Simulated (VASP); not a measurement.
# FeGe (NiAs type) (P6_3/mmc) in VASP: relaxation of cell and atoms with PBE

Aim: the relaxation of cell and atoms of FeGe (NiAs type) with PBE.

All numbers are computed with VASP 6.6.1; they aren't measurements. Logs are shortened: lines on timing, memory, paths and dates and some standing lists are left out, and cuts for length are marked.

### 1 The cell of the first run

The structure is hexagonal, space group P6_3/mmc (No. 194). The conventional cell has a = 2.815 Å, b = 2.815 Å, c = 4.363 Å, α = 90.00°, β = 90.00°, γ = 120.00°. Fe (site symmetry -3m) has 6 Ge at 1.96 Å and 2 Fe at 2.18 Å within 2.6 Å. Within 2.6 Å of Ge (site symmetry -6m2) lie 6 Fe at 1.96 Å.

### 2 Relaxation of cell and atoms, PBE, collinear spin, ferromagnetic start, target pressure 360 GPa, at which the enthalpy is minimised

File INCAR:

```
SYSTEM = FeGe
  PREC = Accurate
  ENCUT = 600
  EDIFF = 1E-6
  ISMEAR = -1
  SIGMA = 0.05
  LREAL = .False.
  LASPH = .True.
  NELM = 150
  ALGO = Normal
  ISIF = 3
  LWAVE = .False.
  LCHARG = .False.
  ISPIN = 2
  MAGMOM = 2.5 2.5 0 0
  LORBIT = 11
  LMAXMIX = 4
  GGA = PE
  IBRION = 2
  NSW = 60
  EDIFFG = -0.005
  PSTRESS = 3600.0
```

File KPOINTS:

```
Automatic mesh
0
Gamma
  13 13 8
  0 0 0
```

File POSCAR:

```
FeGe
1.0
    2.8148915244      0.0000000000      0.0000000000
   -1.4074457622      2.4377675691      0.0000000000
    0.0000000000      0.0000000000      4.3630818629
Fe Ge
2 2
Direct
    0.0000000000      0.0000000000      0.0000000000
    0.0000000000      0.0000000000      0.5000000000
    0.3333333333      0.6666666667      0.2500000000
    0.6666666667      0.3333333333      0.7500000000
```

Potentials or basis: VASP PAW PBE potentials, release 64 (Fe, Ge_d).

Started as:

```
$ cat potpaw_PBE.64/Fe/POTCAR potpaw_PBE.64/Ge_d/POTCAR > POTCAR
$ mpirun -np 1 vasp_std > vasp.out
```

OUTCAR:

```text
SYSTEM = FeGe
   PREC = Accurate
   ENCUT = 600
   EDIFF = 1E-6
   ISMEAR = -1
   LREAL = .False.
   LASPH = .True.
   NELM = 150
   ISIF = 3
   ISPIN = 2
   LORBIT = 11
   GGA = PE
   IBRION = 2
   NSW = 60
   EDIFFG = -0.005
   PSTRESS = 3600.0

 ion  position               nearest neighbor table
   1  0.000  0.000  0.000-   3 1.96   4 1.96   4 1.96   3 1.96   4 1.96   3 1.96   2 2.18   2 2.18

   2  0.000  0.000  0.500-   3 1.96   4 1.96   4 1.96   3 1.96   4 1.96   3 1.96   1 2.18   1 2.18

   3  0.333  0.667  0.250-   1 1.96   2 1.96   1 1.96   2 1.96   1 1.96   2 1.96   4 2.72   4 2.72
                             4 2.72   4 2.72   4 2.72   4 2.72
   4  0.667  0.333  0.750-   1 1.96   2 1.96   1 1.96   2 1.96   1 1.96   2 1.96   3 2.72   3 2.72
                             3 2.72   3 2.72   3 2.72   3 2.72

  LATTYP: Found a hexagonal cell.
 ALAT       =     2.8148915244
 C/A-ratio  =     1.5500000000

  Lattice vectors:

 A1 = (   2.8148915244,   0.0000000000,   0.0000000000)
 A2 = (  -1.4074457622,   2.4377675691,   0.0000000000)
 A3 = (   0.0000000000,   0.0000000000,   4.3630818629)

Analysis of symmetry for initial positions (statically):
=====================================================================
 Subroutine PRICEL returns:
 Original cell was already a primitive cell.

 Routine SETGRP: Setting up the symmetry group for a
 hexagonal supercell.

 Subroutine GETGRP returns: Found 24 space group operations
 (whereof 12 operations were pure point group operations)
 out of a pool of 24 trial point group operations.

The static configuration has the point symmetry D_3d.
 The point group associated with its full space group is D_6h.

Analysis of symmetry for dynamics (positions and initial velocities):
=====================================================================
 Subroutine PRICEL returns:
 Original cell was already a primitive cell.

 Routine SETGRP: Setting up the symmetry group for a
 hexagonal supercell.

 Subroutine GETGRP returns: Found 24 space group operations
 (whereof 12 operations were pure point group operations)
 out of a pool of 24 trial point group operations.

The dynamic configuration has the point symmetry D_3d.
 The point group associated with its full space group is D_6h.

Analysis of structural, dynamic, and magnetic symmetry:
=====================================================================
 Subroutine PRICEL returns:
 Original cell was already a primitive cell.

 Routine SETGRP: Setting up the symmetry group for a
 hexagonal supercell.

 Subroutine GETGRP returns: Found 24 space group operations
 (whereof 12 operations were pure point group operations)
 out of a pool of 24 trial point group operations.

The overall configuration has the point symmetry D_3d.
 The point group associated with its full space group is D_6h.

 Subroutine INISYM returns: Found 24 space group operations
 (whereof 12 operations are pure point group operations),
 and found     1 'primitive' translations

----------------------------------------------------------------------------------------

                                     Primitive cell

  volume of cell :      29.9397

  direct lattice vectors                    reciprocal lattice vectors
     2.814891524  0.000000000  0.000000000     0.355253476  0.205105690  0.000000000
    -1.407445762  2.437767569  0.000000000     0.000000000  0.410211381  0.000000000
     0.000000000  0.000000000  4.363081863     0.000000000  0.000000000  0.229195791

  length of vectors
     2.814891524  2.814891524  4.363081863     0.410211381  0.410211381  0.229195791

  position of ions in fractional coordinates (direct lattice)
     0.000000000  0.000000000  0.000000000
     0.000000000  0.000000000  0.500000000
     0.333333333  0.666666667  0.250000000
     0.666666667  0.333333333  0.750000000

  ion indices of the primitive-cell ions
   primitive index   ion index
                 1           1
                 2           2
                 3           3
                 4           4

----------------------------------------------------------------------------------------

 KPOINTS: Automatic mesh

Automatic generation of k-mesh.
 Grid dimensions read from file:
 generate k-points for:   13   13    8

 Generating k-lattice:

  Cartesian coordinates                     Fractional coordinates (reciprocal lattice)
     0.027327190  0.015777361  0.000000000     0.076923077  0.000000000  0.000000000
     0.000000000  0.031554722  0.000000000     0.000000000  0.076923077  0.000000000
     0.000000000  0.000000000  0.028649474     0.000000000  0.000000000  0.125000000

  Length of vectors
     0.031554722  0.031554722  0.028649474

  Shift w.r.t. Gamma in fractional coordinates (k-lattice)
     0.000000000  0.000000000  0.000000000

 Subroutine IBZKPT returns following result:
 ===========================================

 Found    105 irreducible k-points:

 Following reciprocal coordinates:
            Coordinates               Weight
  0.000000  0.000000  0.000000      1.000000
  0.076923 -0.000000  0.000000      6.000000
  0.153846 -0.000000  0.000000      6.000000
  0.230769 -0.000000  0.000000      6.000000
  0.307692 -0.000000  0.000000      6.000000
  0.384615  0.000000  0.000000      6.000000
[... 16 lines left out ...]
  0.076923 -0.000000  0.125000     12.000000
  0.153846 -0.000000  0.125000     12.000000
 [... further k-points ...]
   k-points           NKPTS =    105   k-points in BZ     NKDIM =    105   number of bands    NBANDS=     29
   number of dos      NEDOS =    301   number of ions     NIONS =      4
   total plane-waves  NPLWV =  20736
   dimension x,y,z NGX =    24 NGY =   24 NGZ =   36
   dimension x,y,z NGXF=    48 NGYF=   48 NGZF=   72
   ions per type =               2   2
   NGX,Y,Z   is equivalent  to a cutoff of  14.17, 14.17, 13.72 a.u.
   NGXF,Y,Z  is equivalent  to a cutoff of  28.35, 28.35, 27.43 a.u.
 SYSTEM =  FeGe
   PREC   = accura    normal or accurate (medium, high low for compatibility)
   ISTART =      0    job   : 0-new  1-cont  2-samecut
   ICHARG =      2    charge: 1-file 2-atom 10-const
   ISPIN  =      2    spin polarized calculation?
   LNONCOLLINEAR =      F non collinear calculations
   LSORBIT =      F    spin-orbit coupling
   LASPH  =      T    aspherical Exc in radial PAW
   ENCUT  =  600.0 eV  44.10 Ry    6.64 a.u.   5.62  5.62  8.71*2*pi/ulx,y,z
   NELM   =    150;   NELMIN=  2; NELMDL= -5     # of ELM steps
   EDIFF  = 0.1E-05   stopping-criterion for ELM
   LREAL  =      F    real-space projection
   EDIFFG = -.5E-02   stopping-criterion for IOM
   NSW    =     60    number of steps for IOM
   IBRION =      2    ionic relax: 0-MD 1-quasi-New 2-CG
   NFREE  =      1    steps in history (QN), initial steepest desc. (CG)
   ISIF   =      3    stress and relaxation
   ISYM   =      2    0-nonsym 1-usesym 2-fastsym
   POTIM  = 0.5000    time-step for ionic-motion
   TEBEG  =    0.0;   TEEND  =   0.0 temperature during run
   PSTRESS= 3600.0 pullay stress
   NELECT =      44.0000    total number of electrons
   NUPDOWN=      -1.0000    fix difference up-down
   EMIN   =  10.00;   EMAX   =-10.00  energy-range for DOS
   EFERMI =   0.00;   METHOD = LEGACY
   ISMEAR =    -1;   SIGMA  =   0.05  broadening in eV -4-tet -1-fermi 0-gaus
   EFERMI_NEDOS =   21; number of points for ismear=-14 and -15
   IALGO  =     38    algorithm
   IMIX   =      4    mixing-type and parameters
     AMIX     =   0.40;   BMIX     =  1.00
     AMIX_MAG =   1.60;   BMIX_MAG =  1.00
  volume/ion in A,a.u.               =       7.48        50.51
  Fermi-wavevector in a.u.,A,eV,Ry     =   1.861272  3.517295 47.135141  3.464335
  Thomas-Fermi vector in A             =   2.909101
   LORBIT       =     11    0 simple, 1 ext, 2 COOP (PROOUT), +10 PAW based schemes
   GGA     = PE    functional components
   LHFCALC =     F    Hartree Fock is set to
   AEXX    =    0.0000 exact exchange contribution
   IVDW    =     0    specifies the selected vdW correction
   LEPSILON=     F    determine dielectric tensor
   LRPA    =     F    only Hartree local field effects (RPA)
 conjugate gradient relaxation of ions
 spin polarized calculation
  energy-cutoff  :      600.00
  volume of cell :       29.94
 maximum number of plane-waves:      1019
 NGX is ok and might be reduce to    24

--------------------------------------- Ionic step        1  -------------------------------------------

 number of electron      44.0000003 magnetization       0.0012094

 number of electron      44.0000003 magnetization      -0.0001783

 Free energy of the ion-electron system (eV)
  ---------------------------------------------------
  ext. energy  EPLUGINS =         0.00000000
  ---------------------------------------------------
  free energy    TOTEN  =        -7.16271995 eV

  energy without entropy =       -7.14783923  energy(sigma->0) =       -7.15527959

------------------------ aborting loop because EDIFF is reached ----------------------------------------

  FORCE on cell =-STRESS in cart. coord.  units (eV):
  Direction    XX          YY          ZZ          XY          YZ          ZX
  --------------------------------------------------------------------------------------
  -------------------------------------------------------------------------------------
  Total       67.9641006     67.9641006     85.9990788      0.0000000      0.0000000      0.0000000
  in kB     3636.9961105   3636.9961107   4602.1107026      0.0000000      0.0000000      0.0000000
  external PRESSURE =     358.7009746 kB  Pullay stress =    3600.0000000 kB
[... 105 lines left out ...]
  energy  without entropy=      -11.8096984719  energy(sigma->0) =      -11.81493276

  enthalpy is  TOTEN    =        59.6719532719 eV   P V=       71.4921203133

[... ionic steps 4 to 13 ...]

--------------------------------------- Ionic step       14  -------------------------------------------

 number of electron      44.0000090 magnetization       0.0000003

 number of electron      44.0000090 magnetization      -0.0000019
[... 81 lines left out ...]
 number of electron      44.0000088 magnetization       0.0000003

 number of electron      44.0000088 magnetization      -0.0000000

 Free energy of the ion-electron system (eV)
  ---------------------------------------------------
  ext. energy  EPLUGINS =         0.00000000
  ---------------------------------------------------
  free energy    TOTEN  =       -10.69144499 eV

  energy without entropy =      -10.67236664  energy(sigma->0) =      -10.68190582

 E-fermi :  17.3767     XC(G=0): -16.4913

 val. band max:       17.3725141103   @ k =   0.3077   0.3077   0.3750
 cond. band min:      17.3789193457   @ k =   0.3077   0.0769   0.3750
 fundamental gap:      0.0064052353
 Fermi energy:        17.3766773819

 spin component 1

 k-point     1 :       0.0000    0.0000    0.0000
  band No.  band energies     occupation
      1      -9.4685      1.00000
      2      -9.4310      1.00000
      3      -9.3130      1.00000
      4      -9.3130      1.00000
      5      -9.2911      1.00000
      6      -9.2911      1.00000
[... 757 lines left out ...]
     28      30.9747      0.00000
     29      32.1311      0.00000

 [... further k-points ...]

 spin component 2

 k-point     1 :       0.0000    0.0000    0.0000
  band No.  band energies     occupation
      1      -9.4685      1.00000
      2      -9.4310      1.00000
      3      -9.3130      1.00000
      4      -9.3130      1.00000
      5      -9.2911      1.00000
      6      -9.2911      1.00000
[... 794 lines left out ...]
  energy  without entropy=      -10.6723666435  energy(sigma->0) =      -10.68190582

  enthalpy is  TOTEN    =        54.2882764419 eV   P V=       64.9797214315

 reached required accuracy - stopping structural energy minimisation

 total charge

# of ion       s       p       d       tot
------------------------------------------
    1        0.700   1.206   7.457   9.363
    2        0.700   1.206   7.457   9.363
    3        1.234   2.035  10.615  13.885
    4        1.234   2.035  10.615  13.885
--------------------------------------------------
tot          3.869   6.484  36.144  46.496

 magnetization (x)

# of ion       s       p       d       tot
------------------------------------------
    1        0.000  -0.000  -0.000  -0.000
    2        0.000  -0.000  -0.000  -0.000
    3       -0.000  -0.000   0.000  -0.000
    4       -0.000  -0.000   0.000  -0.000
--------------------------------------------------
tot         -0.000  -0.000   0.000  -0.000
```

Run time: 33 min. Hardware: 1 thread of Oxide Virtual Turin-like, shared host; peak memory 0.28 GiB.

Results:

```yaml
Free_energy: -10.6914 eV
Relaxed_volume: 7.23 Å³/atom
Relaxed_cell: a = 2.282 Å, b = 2.282 Å, c = 6.412 Å, α = 90.00°, β = 90.00°, γ = 120.00°
Space_group_after_relaxing_to_0.1_Å: P6_3/mmc (No. 194)
Energy_change_on_relaxing_the_run_minimises_the_enthalpy: -882.2 meV/atom
Ionic_steps: 16
Pressure_after_relaxing: 359.9 GPa
Band_gap_on_the_k_mesh: zero (filled and empty bands overlap)
Net_moment: 0.00 μB per cell
```

Stress tensor (GPa, compression positive):
```
359.90   0.00   0.00
  0.00 359.90   0.00
  0.00   0.00 360.01
```

Step by step:
| step | energy change (eV) | largest force (eV/Å) | pressure (GPa) | volume (Å³) |
| --- | --- | --- | --- | --- |
| 1 | 0.0000 | 0.0000 | 395.87 | 29.94 |
| 2 | -12.6992 | 0.0000 | 140.97 | 37.32 |
| 3 | -4.6574 | 0.0000 | 304.40 | 31.82 |
| 4 | -4.8734 | 0.0000 | 304.13 | 31.45 |
| 5 | -4.0568 | 0.0000 | 347.08 | 29.64 |
| 6 | 28.4540 | 0.0000 | 934.79 | 22.87 |
| 7 | -3.1395 | 0.0000 | 372.16 | 28.90 |
| 8 | 0.1679 | 0.0000 | 438.23 | 27.46 |
| 9 | -1.4296 | 0.0000 | 408.38 | 28.04 |
| 10 | -4.9526 | 0.0000 | 274.47 | 30.64 |
| 11 | -2.5423 | 0.0000 | 379.15 | 28.51 |
| 12 | -2.4065 | 0.0000 | 382.72 | 28.44 |
| 13 | -4.1164 | 0.0000 | 348.59 | 29.19 |
| 14 | -3.4209 | 0.0000 | 362.81 | 28.87 |
| 15 | -3.6216 | 0.0000 | 357.65 | 28.96 |
| 16 | -3.5287 | 0.0000 | 359.94 | 28.92 |

Final structure:
```
Fe Ge
1.0
     2.28200    0.00000    0.00000
    -1.14100    1.97627    0.00000
     0.00000    0.00000    6.41246
Fe Ge
2 2
Direct
  0.00000 0.00000 0.00000
  0.00000 0.00000 0.50000
  0.33333 0.66667 0.25000
  0.66667 0.33333 0.75000
```

Caveat: the cell is relaxed towards a set pressure, so the run minimises the enthalpy, not the energy; the moments typed at the start vanished in this run; a cell axis changed by over 15 % at a fixed basis, so the end point is rough.
